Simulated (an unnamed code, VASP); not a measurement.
This is a calculation of LiH for the unnamed code.

Contents of input.yaml:

```yaml
crystal:
  lattice:
    - [0.0, 2.009222977, 2.009222977]
    - [2.009222977, 0.0, 2.009222977]
    - [2.009222977, 2.009222977, 0.0]
  atoms:
    - { symbol: Li, position: [0.0, 0.0, 0.0] }
    - { symbol: H, position: [0.5, 0.5, 0.5] }
hamiltonian:
  xc: pbesol
  pseudopotentials: { kind: paw }
kpoints:
  mp_grid: { grid: [11, 11, 11] }
scf:
  occupations: { method: fermi_dirac, width: 0.05 }
output:
  forces: true
  stress: true
  eigenvalues: true
```

Potentials or basis: unnamed-code PAW.

Command:

```sh
$ dft run input.yaml --threads 1 --pin off --max-ram 3584MiB --backend cpu --events-out ev --progress --plain --runs-dir out
```

Q: Translate it to VASP 6.6.1. Potentials there: VASP PAW PBE potentials, release 64 (Li_sv, H).

A: As run (the cutoff follows the program's own potentials):

INCAR

```
ALGO = Normal
EDIFF = 1E-6
ENCUT = 750
GGA = PS
GGA_COMPAT = False
ISIF = 2
ISMEAR = -1
LASPH = True
LCHARG = False
LREAL = False
LWAVE = False
NBANDS = 9
NELM = 120
PREC = Accurate
SIGMA = 0.05
```

Contents of KPOINTS:

```
k-points
0
Gamma
  11 11 11
```

File POSCAR:

```
LiH
1.0
    0.0000000000      2.0092229770      2.0092229770
    2.0092229770      0.0000000000      2.0092229770
    2.0092229770      2.0092229770      0.0000000000
Li H
1 1
Direct
    0.0000000000      0.0000000000      0.0000000000
    0.5000000000      0.5000000000      0.5000000000
```

Potentials or basis: VASP PAW PBE potentials, release 64 (Li_sv, H).

The run is started by

```sh
$ cat potpaw_PBE.64/Li_sv/POTCAR potpaw_PBE.64/H/POTCAR > POTCAR
$ mpirun -np 1 vasp_std > vasp.out
```

Both were run:

|  | VASP | unnamed code | unnamed code less VASP |
| --- | --- | --- | --- |
| gap on the k mesh at the Fermi level (eV) | 2.95 | 2.95 | -0.002 |
| least direct gap on the mesh (eV) | 2.95 | 2.95 | -0.002 |
| pressure (GPa) | -1.1 | -1.0 | +0.09 |

VASP's potentials were made for PBE, not for PBEsol. The functional is the same, so the differences come from potentials, cutoffs and numerics.

Noted on the unnamed code's run: odd divisions of the mesh miss points on the zone boundary, where band edges often lie, so the gap on the mesh can be too wide.

Time and hardware:

- unnamed code: 0.66 s of wall time on 1 thread of an Intel Xeon at 2.3 GHz, started by `dft run input.yaml --threads 1 --pin off --max-ram 3584MiB --backend cpu --events-out ev --progress --plain --runs-dir out`.

Each run was timed once on a shared host, so it is rough. A time includes anything else that the run computed. The unnamed code was a development build. These times show the scale of the cost.
